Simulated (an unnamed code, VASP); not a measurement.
BaZnSbF: VASP beside the unnamed code

```
Ba Zn Sb F
1.0
     4.36299    0.00000    0.00000
     0.00000    4.36299    0.00000
     0.00000    0.00000    9.55297
Ba Zn Sb F
2 2 2 2
Direct
  0.00000 0.50000 0.35071
  0.50000 0.00000 0.64929
  0.50000 0.50000 0.00000
  0.00000 0.00000 0.00000
  0.50000 0.00000 0.16501
  0.00000 0.50000 0.83499
  0.50000 0.50000 0.50000
  0.00000 0.00000 0.50000
```

Alike in both runs: task single point; functional r2SCAN; k mesh 6 × 6 × 2; occupations fermi-dirac, width 0.02 eV; no spin polarisation.

```csv
,VASP,unnamed code
version,VASP 6.6.1,unnamed code
potentials or method,"VASP PAW PBE potentials, release 64 (Ba_sv, Zn, Sb, F)","plane waves, PAW"
plane-wave cutoff (eV),660,500
valence electrons in the cell,68,88
```

The unnamed code gave:

* pressure (GPa): 3.9
* traceless stress, the component that is largest in VASP (GPa): -0.33
* rms of the force components (eV/Å): 0.125

What did VASP give for the same quantities?

Pressure (GPa): 4.7; traceless stress, the component that is largest in VASP (GPa): -0.38; rms of the force components (eV/Å): 0.149.

VASP's potentials were made for PBE, not for r2SCAN. Atom by atom the forces differ by 0.035 eV/Å (rms over components). VASP's potentials hold 68 valence electrons a cell and the unnamed code's 88, so a difference there can come from the potentials and not from the codes.

Spin-orbit coupling is off throughout.

Cost of the runs:

|  | VASP | unnamed code |
| --- | --- | --- |
| wall time | not given | 14 s |
| run on | 1 core | 2 threads |
| processor | virtual AMD Turin | Arm Neoverse V2 |
| launch command | `mpirun -np 1 vasp_std > vasp.out` | `dft run input.yaml --threads 2 --pin off --max-ram 3686MiB --backend cpu --events-out ev --progress --plain --runs-dir out` |

Each time is that of a single run on a shared host, so it is rough. A time includes anything else that the run computed. The unnamed code was a development build. These times show the scale of the cost.
